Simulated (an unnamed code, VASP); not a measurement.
Fe: VASP beside the unnamed code

INCAR

```
SYSTEM = Fe
PREC = Accurate ; ENCUT = 690
EDIFF = 1E-6 ; ISMEAR = -1
SIGMA = 0.05 ; LREAL = .False.
LASPH = .True. ; NELM = 200
ALGO = Normal ; ISIF = 2
LWAVE = .False. ; LCHARG = .False.
ISPIN = 2 ; MAGMOM = -3 3
LORBIT = 11 ; LMAXMIX = 4
GGA = PE ; NBANDS = 27
GGA_COMPAT = .False.
```

The input KPOINTS:

```
regular mesh
0
Gamma
  12 12 8
  0 0 0
```

POSCAR

```
Fe
1.0
    1.7000753688     -1.7262356591      0.0000000000
    1.7000753688      1.7262356591      0.0000000000
    0.0000000000      0.0000000000      3.7097032485
Fe
2
Direct
    0.5000000000      0.5000000000      0.5000000000
    0.0000000000      0.0000000000      0.0000000000
```

Input for the unnamed code:

```yaml
crystal:
  lattice:
    - [1.7000753688, -1.7262356591, 0.0]
    - [1.7000753688, 1.7262356591, 0.0]
    - [0.0, 0.0, 3.7097032485]
  atoms:
    - { symbol: Fe, position: [0.5, 0.5, 0.5], spin: -3.0 }
    - { symbol: Fe, position: [0.0, 0.0, 0.0], spin: 3.0 }
magnetization:
  spin_polarized: true
kpoints:
  mp_grid: { grid: [12, 12, 8] }
scf:
  occupations: { method: fermi_dirac, width: 0.05 }
  lower_state_search: "off"
hamiltonian:
  xc: pbe
  pseudopotentials: { kind: paw }
output:
  forces: true
  stress: true
  eigenvalues: true
  write_density: true
  write_potential: true
  elf: true
  volumetric_format: npy
```

Alike in both runs: task single point; functional PBE; k mesh 12 × 12 × 8; occupations fermi-dirac, width 0.05 eV; collinear spin.

```csv
,VASP,unnamed code
version,VASP 6.6.1,unnamed code
potentials or method,"VASP PAW PBE potentials, release 64 (Fe_sv)","PAW with the unnamed code's default frozen-core files, scalar-relativistic"
plane-wave cutoff (eV),690,420
valence electrons in the cell,32,32
```

VASP gave:

```
pressure (GPa)                                                : -3.0
traceless stress, the component that is largest in VASP (GPa) : 0.62
net moment per atom (μB)                                      : 0.00
size of the moment on the site where the two differ most (μB) : 1.55
```

**Question.** What did the unnamed code give for the same quantities?

**Answer.** Pressure (GPa): -1.4; traceless stress, the component that is largest in VASP (GPa): 0.69; net moment per atom (μB): 0.00; size of the moment on the site where the two differ most (μB): 1.59.

Site moments also hang on the region over which each program counts them. The functional is the same, so the differences come from potentials, cutoffs and numerics.

Cost of the runs:

|  | VASP | unnamed code |
| --- | --- | --- |
| wall time | not given | 12 s |
| run on | 1 core | 2 threads |
| processor | Intel Xeon Platinum 8488C (Sapphire Rapids) | Arm Neoverse V1 |
| launch command | `mpirun -np 1 vasp_std > vasp.out` | `dft run input.yaml --threads 2 --pin off --max-ram 4096MiB --backend cpu --events-out ev --progress --plain --runs-dir out` |

Each time is that of a single run on a host shared with other jobs, which can slow it. A run may also have computed things that aren't shown. The unnamed code was a development build. These times show the scale of the cost.
